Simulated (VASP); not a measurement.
# Ga2BAs3 in VASP: a series of runs

The runs below take Ga2BAs3 through single point, relaxation of cell and atoms, with PBE.

Everything below comes from runs of VASP 6.6.1. Logs are shortened: lines on timing, memory, paths and dates and some standing lists are left out, and cuts for length are marked.

## 1. The cell of the first run

It takes space group P-3m1 (No. 164, trigonal). Conventional cell: a = 5.174 Å, b = 5.174 Å, c = 5.459 Å, α = 90.00°, β = 90.00°, γ = 120.00°. Ga (site symmetry 3m) has 3 B at 2.99 Å and 3 Ga at 3.00 Å and 6 As at 3.02 to 3.21 Å within 3.9 Å. Within 3.9 Å of B (site symmetry -3m) lie 6 Ga at 2.99 Å and 12 As at 3.76 Å. Within 3.4 Å of As (site symmetry 2/m) lie 4 As at 2.59 Å and 4 Ga at 3.02 to 3.21 Å.

The cell was generated, and may not be a known phase.

## 2. Single point, PBE

INCAR reads:

```
SYSTEM = Ga2BAs3
PREC     = Accurate       ! precision mode
ENCUT    = 500            ! plane-wave cutoff, eV
EDIFF    = 1E-6           ! SCF threshold, eV
ISMEAR   = 0              ! smearing method
SIGMA    = 0.2            ! smearing width, eV
LREAL    = .False.        ! projectors in reciprocal space
LASPH    = .True.         ! aspherical terms in the spheres
NELM     = 120            ! most SCF steps
ALGO     = Normal         ! electronic algorithm
ISIF     = 2              ! what is computed and relaxed
LWAVE    = .False.        ! write WAVECAR
LCHARG   = .True.         ! write CHGCAR
GGA      = PE             ! functional
LELF     = .True.         ! ELF
LVHAR    = .True.       
NBANDS   = 31             ! bands
GGA_COMPAT= .False.
```

KPOINTS reads:

```
regular mesh
0
Gamma
  4 4 3
  0 0 0
```

POSCAR reads:

```
Ga2BAs3
1.0
    5.1739265341     -0.0000000028      0.0000000000
   -2.5869632646      4.4807518172      0.0000000000
    0.0000000000      0.0000000000      5.4589187708
Ga B As
2 1 3
Direct
    0.3333333333      0.6666666667      0.4801562171
    0.6666666667      0.3333333333      0.5198437829
    0.0000000000      0.0000000000      0.5000000000
    0.5000000000      0.5000000000      0.0000000000
    0.5000000000      0.0000000000      0.0000000000
    0.0000000000      0.5000000000      0.0000000000
```

Potentials or basis: VASP PAW PBE potentials, release 64 (Ga_d, B, As).

Command:

```console
$ cat potpaw_PBE.64/Ga_d/POTCAR potpaw_PBE.64/B/POTCAR potpaw_PBE.64/As/POTCAR > POTCAR
$ mpirun -np 1 vasp_std > vasp.out
```

OUTCAR:

```text
SYSTEM = Ga2BAs3
   PREC = Accurate
   ENCUT = 500
   EDIFF = 1E-6
   ISMEAR = 0
   LREAL = .False.
   LASPH = .True.
   NELM = 120
   ISIF = 2
   GGA = PE

 ion  position               nearest neighbor table
   1  0.333  0.667  0.480-
   2  0.667  0.333  0.520-
   3  0.000  0.000  0.500-
   4  0.500  0.500  0.000-   5 2.59   5 2.59   6 2.59   6 2.59
   5  0.500  0.000  0.000-   4 2.59   4 2.59   6 2.59   6 2.59
   6  0.000  0.500  0.000-   5 2.59   5 2.59   4 2.59   4 2.59

  LATTYP: Found a hexagonal cell.
 ALAT       =     5.1739265341
 C/A-ratio  =     1.0550823895

  Lattice vectors:

 A1 = (   5.1739265341,  -0.0000000028,   0.0000000000)
 A2 = (  -2.5869632646,   4.4807518172,   0.0000000000)
 A3 = (   0.0000000000,   0.0000000000,   5.4589187708)

Analysis of symmetry for initial positions (statically):
=====================================================================
 Subroutine PRICEL returns:
 Original cell was already a primitive cell.

 Routine SETGRP: Setting up the symmetry group for a
 hexagonal supercell.

 Subroutine GETGRP returns: Found 12 space group operations
 (whereof 12 operations were pure point group operations)
 out of a pool of 24 trial point group operations.

The static configuration has the point symmetry D_3d.

Analysis of symmetry for dynamics (positions and initial velocities):
=====================================================================
 Subroutine PRICEL returns:
 Original cell was already a primitive cell.

 Routine SETGRP: Setting up the symmetry group for a
 hexagonal supercell.

 Subroutine GETGRP returns: Found 12 space group operations
 (whereof 12 operations were pure point group operations)
 out of a pool of 24 trial point group operations.

The dynamic configuration has the point symmetry D_3d.

 Subroutine INISYM returns: Found 12 space group operations
 (whereof 12 operations are pure point group operations),
 and found     1 'primitive' translations

----------------------------------------------------------------------------------------

                                     Primitive cell

  volume of cell :     126.5546

[... 78 lines left out ...]
   ENCUT  =  500.0 eV  36.75 Ry    6.06 a.u.   9.43  9.43  9.95*2*pi/ulx,y,z
   NELM   =    120;   NELMIN=  2; NELMDL= -5     # of ELM steps
   EDIFF  = 0.1E-05   stopping-criterion for ELM
   LREAL  =      F    real-space projection
   EDIFFG = 0.1E-04   stopping-criterion for IOM
   NSW    =      0    number of steps for IOM
   IBRION =     -1    ionic relax: 0-MD 1-quasi-New 2-CG
   NFREE  =      0    steps in history (QN), initial steepest desc. (CG)
   ISIF   =      2    stress and relaxation
   ISYM   =      2    0-nonsym 1-usesym 2-fastsym
   POTIM  = 0.5000    time-step for ionic-motion
   TEBEG  =    0.0;   TEEND  =   0.0 temperature during run
   PSTRESS=    0.0 pullay stress
   NELECT =      44.0000    total number of electrons
   NUPDOWN=      -1.0000    fix difference up-down
   EMIN   =  10.00;   EMAX   =-10.00  energy-range for DOS
   EFERMI =   0.00;   METHOD = LEGACY
   ISMEAR =     0;   SIGMA  =   0.20  broadening in eV -4-tet -1-fermi 0-gaus
   EFERMI_NEDOS =   21; number of points for ismear=-14 and -15
   IALGO  =     38    algorithm
   IMIX   =      4    mixing-type and parameters
     AMIX     =   0.40;   BMIX     =  1.00
     AMIX_MAG =   1.60;   BMIX_MAG =  1.00
  volume/ion in A,a.u.               =      21.09       142.34
  Fermi-wavevector in a.u.,A,eV,Ry     =   1.151153  2.175364 18.029811  1.325154
  Thomas-Fermi vector in A             =   2.287813
   LORBIT       =      0    0 simple, 1 ext, 2 COOP (PROOUT), +10 PAW based schemes
   GGA     = PE    functional components
   LHFCALC =     F    Hartree Fock is set to
   AEXX    =    0.0000 exact exchange contribution
   IVDW    =     0    specifies the selected vdW correction
   LEPSILON=     F    determine dielectric tensor
   LRPA    =     F    only Hartree local field effects (RPA)
 non-spin polarized calculation
 Gauss-broadening in eV      SIGMA  =   0.20
  energy-cutoff  :      500.00
  volume of cell :      126.55
 maximum number of plane-waves:      3230
 NGX is ok and might be reduce to    40
   NGX = 19   NGY = 19   NGZ = 19

 number of electron      43.9999982 magnetization

 Free energy of the ion-electron system (eV)
  ---------------------------------------------------
  ext. energy  EPLUGINS =         0.00000000
  ---------------------------------------------------
  free energy    TOTEN  =       -20.31526455 eV

  energy without entropy =      -20.16951811  energy(sigma->0) =      -20.24239133

 E-fermi :   4.1694     XC(G=0):  -9.8514

 val. band max:        4.1407490308   @ k =   0.5000   0.0000   0.0000
 cond. band min:       4.2159599612   @ k =   0.2500   0.0000   0.3333
 fundamental gap:      0.0752109304
 Fermi energy:         4.1694460948

 k-point     1 :       0.0000    0.0000    0.0000
  band No.  band energies     occupation
      1     -10.7296      2.00000
      2     -10.6035      2.00000
      3     -10.6035      2.00000
      4     -10.5935      2.00000
      5     -10.5935      2.00000
      6     -10.5521      2.00000
[... 295 lines left out ...]
     30       8.1927      0.00000
     31       8.6707      0.00000

------------------------ aborting loop because EDIFF is reached ----------------------------------------

  FORCE on cell =-STRESS in cart. coord.  units (eV):
  Direction    XX          YY          ZZ          XY          YZ          ZX
  --------------------------------------------------------------------------------------
  -------------------------------------------------------------------------------------
  Total       -0.0240377     -0.0240377      0.1177347     -0.0000000      0.0000000     -0.0000000
  in kB       -0.3043169     -0.3043169      1.4905179     -0.0000000      0.0000000     -0.0000000
  external PRESSURE =       0.2939613 kB  Pullay stress =       0.0000000 kB

 VOLUME and BASIS-vectors are now :
 -----------------------------------------------------------------------------
  energy-cutoff  :      500.00
  volume of cell :      126.55
      direct lattice vectors                 reciprocal lattice vectors
     5.173926534 -0.000000003  0.000000000     0.193276807  0.111588416  0.000000000
    -2.586963265  4.480751817  0.000000000     0.000000000  0.223176833  0.000000000
     0.000000000  0.000000000  5.458918771     0.000000000  0.000000000  0.183186459

 POSITION                                       TOTAL-FORCE (eV/Angst)
 -----------------------------------------------------------------------------------
      0.00000      2.98717      2.62113        -0.000000      0.000000     -0.000865
      2.58696      1.49358      2.83778         0.000000      0.000000      0.000865
      0.00000      0.00000      2.72946         0.000000     -0.000000     -0.000000
      1.29348      2.24038      0.00000         0.000000     -0.000000     -0.000000
      2.58696     -0.00000      0.00000         0.000000     -0.000000     -0.000000
     -1.29348      2.24038      0.00000         0.000000     -0.000000     -0.000000
 -----------------------------------------------------------------------------------
    total drift:                                0.000000     -0.000000     -0.000000

  FREE ENERGIE OF THE ION-ELECTRON SYSTEM (eV)
  ---------------------------------------------------
  free  energy   TOTEN  =       -20.3152645542 eV

  energy  without entropy=      -20.1695181121  energy(sigma->0) =      -20.24239133
```

It took 44 s on 1 thread of Intel Xeon (Emerald Rapids), shared host; peak memory 0.25 GiB.

What came out:

| Item | Value |
| --- | --- |
| Free energy | -20.3153 eV |
| Pressure | 0.0 GPa |
| Band gap on the k mesh | zero (bands 22 and 23 overlap by 0.63 eV) |

Levels at points of the mesh, in eV from the Fermi level:
```csv
k point,band 18,band 19,band 20,band 21,band 22,band 23,band 24,band 25,band 26,band 27
"(0.00, 0.00, 0.00)",-3.95,-3.14,-1.28,-0.10,-0.10,0.25,0.25,0.61,0.61,1.40
"(0.50, 0.00, 0.00)",-3.08,-2.87,-1.73,-0.22,-0.20,-0.03,0.26,0.28,0.75,2.37
```

Caveat: the k points lie up to 0.38 Å⁻¹ apart, too coarse for converged energies and pressures of a metal; semilocal functionals underestimate gaps, and a narrow one can read as zero.

## 3. Relaxation of cell and atoms, PBE

This run uses another cell than the first one, of 18.70 Å³/atom.

INCAR reads:

```
SYSTEM = Ga2BAs3
  PREC = Accurate
  ENCUT = 500
  EDIFF = 1E-7
  ISMEAR = 0
  SIGMA = 0.2
  LREAL = .False.
  LASPH = .True.
  NELM = 120
  ALGO = Normal
  ISIF = 3
  LWAVE = .False.
  LCHARG = .False.
  GGA = PE
  IBRION = 2
  NSW = 36
  EDIFFG = -0.08
  GGA_COMPAT = .False.
  NELMIN = 4
```

KPOINTS reads:

```
regular mesh
0
Gamma
  3 3 5
  0 0 0
```

POSCAR reads:

```
Ga2BAs3
1.0
    6.1845324500      0.0000000000      0.0000000000
   -3.0922662200      5.3559622100      0.0000000000
    0.0000000000      0.0000000000      3.3877055300
Ga B As
2 1 3
Direct
    0.3333333300      0.6666666700      0.0000000000
    0.6666666700      0.3333333300      0.0000000000
    0.0000000000      0.0000000000      0.0000000000
    0.5000000000      0.0000000000      0.5000000000
    0.5000000000      0.5000000000      0.5000000000
    0.0000000000      0.5000000000      0.5000000000
```

Potentials or basis: VASP PAW PBE potentials, release 64 (Ga_d, B, As).

Command:

```console
$ cat potpaw_PBE.64/Ga_d/POTCAR potpaw_PBE.64/B/POTCAR potpaw_PBE.64/As/POTCAR > POTCAR
$ mpirun -np 1 vasp_std > vasp.out
```

Run time: 3 min. Hardware: 1 thread of Intel Xeon 8481C, shared host; peak memory 0.25 GiB.

It converged, with:

- Free energy: -20.2893 eV
- Relaxed volume: 22.41 Å³/atom
- Relaxed cell: a = 6.485 Å, b = 6.485 Å, c = 3.693 Å, α = 90.00°, β = 90.00°, γ = 120.00°
- Space group after relaxing (to 0.1 Å): P6/mmm (No. 191)
- Energy gained by relaxing: 161.6 meV/atom
- Ionic steps: 3
- Pressure after relaxing: 0.1 GPa
- Band gap on the k mesh: zero (bands 22 and 23 overlap by 1.45 eV)

Stress tensor (GPa, compression positive):
```
-0.05  0.00  0.00
 0.00 -0.05  0.00
 0.00  0.00  0.26
```

The path:
```tsv
step	energy change (eV)	largest force (eV/Å)	pressure (GPa)	volume (Å³)
1	0.0000	0.0000	14.98	112.21
2	-0.8913	0.0000	-2.79	142.95
3	-0.9695	0.0000	0.05	134.47
```

Final structure:
```
Ga B As
1.0
     6.48455    0.00000    0.00000
    -3.24227    5.61579    0.00000
     0.00000    0.00000    3.69252
Ga B As
2 1 3
Direct
  0.33333 0.66667 0.00000
  0.66667 0.33333 0.00000
  0.00000 0.00000 0.00000
  0.50000 0.00000 0.50000
  0.50000 0.50000 0.50000
  0.00000 0.50000 0.50000
```

Levels at points of the mesh, in eV from the Fermi level:
```
           k point  band 19  band 20  band 21  band 22  band 23  band 24  band 25  band 26
(0.00, 0.00, 0.00)    -1.27     0.46     0.46     0.66     0.66     1.51     1.98     2.23
```

Caveat: the k points lie up to 0.37 Å⁻¹ apart in the final cell, too coarse for converged energies and pressures of a metal; the volume moved by over 15 % at a fixed basis, so the end points are rough.

The gap in the log of VASP goes by the Fermi energy; the results here count the filled bands.